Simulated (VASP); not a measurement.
# HSe (P1) in VASP: single point with r2SCAN

Aim: the single point of HSe with r2SCAN.

Program: VASP 6.6.1. These are calculated values, not measurements. Logs are shortened: lines on timing, memory, paths and dates and some standing lists are left out, and cuts for length are marked.

**1. The cell of the first run**

The typed cell holds 2 atoms: a = 4.189 Å, b = 4.207 Å, c = 4.194 Å, α = 59.63°, β = 57.66°, γ = 60.79°.

**2. Single point, r2SCAN**

The input, POSCAR:

```
HSe
1.0
    0.0387490000      3.0290200000      2.8937810000
    3.0016250000     -0.0146710000      2.9472000000
    2.9243120000      3.0051270000      0.0626430000
H Se
1 1
Direct
    0.6529920000      0.7537050000      0.8187290000
    0.9496630000      0.0461060000      0.9637580000
```

The input, INCAR.step1:

```
  ALGO = Normal
  EDIFF = 1E-5
  ENCUT = 440
  GGA = PE
  GGA_COMPAT = F
  ISMEAR = -1
  LASPH = T
  LCHARG = F
  LREAL = F
  LWAVE = T
  NBANDS = 10
  NELM = 120
  PREC = Accurate
  SIGMA = 0.0218
```

The input, INCAR.step2:

```
  ALGO = Normal
  EDIFF = 1E-6
  ENCUT = 440
  GGA_COMPAT = F
  ISIF = 2
  ISMEAR = -1
  ISTART = 1
  LASPH = T
  LCHARG = F
  LMIXTAU = T
  LREAL = F
  LWAVE = F
  METAGGA = R2SCAN
  NBANDS = 10
  NELM = 120
  PREC = Accurate
  SIGMA = 0.0218
```

The input, KPOINTS:

```
Automatic mesh
0
Gamma
  5 5 5
  0 0.5 0.5
```

Potentials or basis: VASP PAW PBE potentials, release 64 (H, Se).

Command:

```sh
> cat potpaw_PBE.64/H/POTCAR potpaw_PBE.64/Se/POTCAR > POTCAR
> cp INCAR.step1 INCAR
> mpirun -np 1 vasp_std > vasp.out
> cp INCAR.step2 INCAR
> mpirun -np 1 vasp_std > vasp.out
```

OUTCAR:

```text
EDIFF = 1E-6
   ENCUT = 440
   ISIF = 2
   ISMEAR = -1
   ISTART = 1
   LASPH = T
   LREAL = F
   METAGGA = R2SCAN
   NELM = 120
   PREC = Accurate

 ion  position               nearest neighbor table
   1  0.653  0.754  0.819-
   2  0.950  0.046  0.964-

  LATTYP: Found a triclinic cell.
 ALAT       =     7.0927405312
 B/A-ratio  =     0.5699590760
 C/A-ratio  =     0.5930931919
 COS(alpha) =     0.0186877624
 COS(beta)  =     0.3095521151
 COS(gamma) =     0.8555643088

  Lattice vectors:

 A1 = (  -5.8098750000,  -2.9812340000,   2.7684950000)
 A2 = (  -2.8855630000,   0.0238930000,   2.8311380000)
 A3 = (  -3.0016250000,   0.0146710000,  -2.9472000000)

Analysis of symmetry for initial positions (statically):
=====================================================================
 Subroutine PRICEL returns:
 Original cell was already a primitive cell.

 Routine SETGRP: Setting up the symmetry group for a
 triclinic supercell.

 Subroutine GETGRP returns: Found  1 space group operations
 (whereof  1 operations were pure point group operations)
 out of a pool of  2 trial point group operations.

The static configuration has the point symmetry C_1 .

Analysis of symmetry for dynamics (positions and initial velocities):
=====================================================================
 Subroutine PRICEL returns:
 Original cell was already a primitive cell.

 Routine SETGRP: Setting up the symmetry group for a
 triclinic supercell.

 Subroutine GETGRP returns: Found  1 space group operations
 (whereof  1 operations were pure point group operations)
 out of a pool of  2 trial point group operations.

The dynamic configuration has the point symmetry C_1 .

 Subroutine INISYM returns: Found  1 space group operations
 (whereof  1 operations are pure point group operations),
 and found     1 'primitive' translations

----------------------------------------------------------------------------------------

                                     Primitive cell

  volume of cell :      51.4198

  direct lattice vectors                    reciprocal lattice vectors
     0.038749000  3.029020000  2.893781000    -0.172261217  0.163954530  0.176258466
     3.001625000 -0.014671000  2.947200000     0.165431219 -0.164526092  0.169999917
     2.924312000  3.005127000  0.062643000     0.174438455  0.166703333 -0.176829914
[... 88 lines left out ...]
   IBRION =     -1    ionic relax: 0-MD 1-quasi-New 2-CG
   NFREE  =      0    steps in history (QN), initial steepest desc. (CG)
   ISIF   =      2    stress and relaxation
   ISYM   =      2    0-nonsym 1-usesym 2-fastsym
   POTIM  = 0.5000    time-step for ionic-motion
   TEBEG  =    0.0;   TEEND  =   0.0 temperature during run
   PSTRESS=    0.0 pullay stress
   NELECT =       7.0000    total number of electrons
   NUPDOWN=      -1.0000    fix difference up-down
   EMIN   =  10.00;   EMAX   =-10.00  energy-range for DOS
   EFERMI =   0.00;   METHOD = LEGACY
   ISMEAR =    -1;   SIGMA  =   0.02  broadening in eV -4-tet -1-fermi 0-gaus
   EFERMI_NEDOS =   21; number of points for ismear=-14 and -15
   IALGO  =     38    algorithm
   IMIX   =      4    mixing-type and parameters
     AMIX     =   0.40;   BMIX     =  1.00
     AMIX_MAG =   1.60;   BMIX_MAG =  1.00
  volume/ion in A,a.u.               =      25.71       173.50
  Fermi-wavevector in a.u.,A,eV,Ry     =   0.842166  1.591462  9.649836  0.709243
  Thomas-Fermi vector in A             =   1.956828
   LORBIT       =      0    0 simple, 1 ext, 2 COOP (PROOUT), +10 PAW based schemes
   METAGGA = R2SCAN    functional components
   LHFCALC =     F    Hartree Fock is set to
   AEXX    =    0.0000 exact exchange contribution
   IVDW    =     0    specifies the selected vdW correction
   LEPSILON=     F    determine dielectric tensor
   LRPA    =     F    only Hartree local field effects (RPA)
 non-spin polarized calculation
  energy-cutoff  :      440.00
  volume of cell :       51.42
 maximum number of plane-waves:      1090
 NGX is ok and might be reduce to    30

 number of electron       6.9999999 magnetization

 Free energy of the ion-electron system (eV)
  ---------------------------------------------------
  ext. energy  EPLUGINS =         0.00000000
  ---------------------------------------------------
  free energy    TOTEN  =       -14.63284156 eV

  energy without entropy =      -14.62667433  energy(sigma->0) =      -14.62975794

 E-fermi :  -1.9091     XC(G=0):  -7.6103

 val. band max:       -1.9196953496   @ k =   0.4000   0.3000   0.5000
 cond. band min:      -1.9044295569   @ k =   0.4000  -0.1000   0.1000
 fundamental gap:      0.0152657927
 Fermi energy:        -1.9090670450

 k-point     1 :       0.0000    0.1000    0.1000
  band No.  band energies     occupation
      1     -14.1154      2.00000
      2      -2.7357      2.00000
      3      -1.6211      0.00000
      4      -1.4873      0.00000
      5      -0.5689      0.00000
      6       6.0752      0.00000
      7       8.3407      0.00000
      8       8.5516      0.00000
      9       9.6480      0.00000
     10      10.4964      0.00000
[... 287 lines left out ...]
 k-point    24 :      -0.4000   -0.1000    0.1000
  band No.  band energies     occupation
      1     -13.6226      2.00000
      2      -5.0727      2.00000
      3      -2.4538      2.00000
      4      -1.9298      1.44237
      5       0.7507      0.00000
      6       6.6153      0.00000
      7       7.5349      0.00000
      8       9.1020      0.00000
      9      11.3173      0.00000
     10      11.8173      0.00000

 [... further k-points ...]

------------------------ aborting loop because EDIFF is reached ----------------------------------------

  FORCE on cell =-STRESS in cart. coord.  units (eV):
  Direction    XX          YY          ZZ          XY          YZ          ZX
  --------------------------------------------------------------------------------------
  -------------------------------------------------------------------------------------
  Total       -3.3361283     -3.7527347     -3.3104331      1.1077660     -0.7521761     -0.3909634
  in kB     -103.9497212   -116.9306748   -103.1490909     34.5166489    -23.4368987    -12.1819463
  external PRESSURE =    -108.0098290 kB  Pullay stress =       0.0000000 kB

 VOLUME and BASIS-vectors are now :
 -----------------------------------------------------------------------------
  energy-cutoff  :      440.00
  volume of cell :       51.42
      direct lattice vectors                 reciprocal lattice vectors
     0.038749000  3.029020000  2.893781000    -0.172261217  0.163954530  0.176258466
     3.001625000 -0.014671000  2.947200000     0.165431219 -0.164526092  0.169999917
     2.924312000  3.005127000  0.062643000     0.174438455  0.166703333 -0.176829914

 POSITION                                       TOTAL-FORCE (eV/Angst)
 -----------------------------------------------------------------------------------
      4.68186      4.42725      4.16222         0.192151      0.032095     -0.422367
      2.99352      5.77209      2.94437        -0.192151     -0.032095      0.422367
 -----------------------------------------------------------------------------------
    total drift:                                0.000108     -0.000121     -0.000000

  FREE ENERGIE OF THE ION-ELECTRON SYSTEM (eV)
  ---------------------------------------------------
  free  energy   TOTEN  =       -14.6328415589 eV

  energy  without entropy=      -14.6266743262  energy(sigma->0) =      -14.62975794
```

OUTCAR.step1:

```text
EDIFF = 1E-5
   ENCUT = 440
   GGA = PE
   ISMEAR = -1
   LASPH = T
   LREAL = F
[... 536 lines left out ...]
 -----------------------------------------------------------------------------------
      4.68186      4.42725      4.16222         0.165589      0.021262     -0.379520
      2.99352      5.77209      2.94437        -0.165589     -0.021262      0.379520
 -----------------------------------------------------------------------------------
    total drift:                                0.000169     -0.000050     -0.000022

  FREE ENERGIE OF THE ION-ELECTRON SYSTEM (eV)
  ---------------------------------------------------
  free  energy   TOTEN  =        -4.0682168901 eV

  energy  without entropy=       -4.0619623088  energy(sigma->0) =       -4.06508960
```

Run time: 2.3 min. Hardware: 1 thread of Intel Xeon (Emerald Rapids), shared host; peak memory 0.18 GiB.

Results:

```yaml
Free_energy: -14.6328 eV
Pressure: -10.8 GPa
Largest_force: 0.465 eV/Å
Band_gap_on_the_k_mesh: zero (an odd number of electrons rules out a gap without spin polarisation)
```

Forces in eV/Å, atoms in the order of the input:
```
H    0.192  0.032 -0.422
Se  -0.192 -0.032  0.422
```

Caveat: the k points lie up to 0.38 Å⁻¹ apart, too coarse for converged energies and pressures of a metal; the PAW data sets were made with another functional, which shifts forces and pressure a little; an odd number of electrons without spin polarisation forces a metal; a magnetic or distorted state may lie lower.
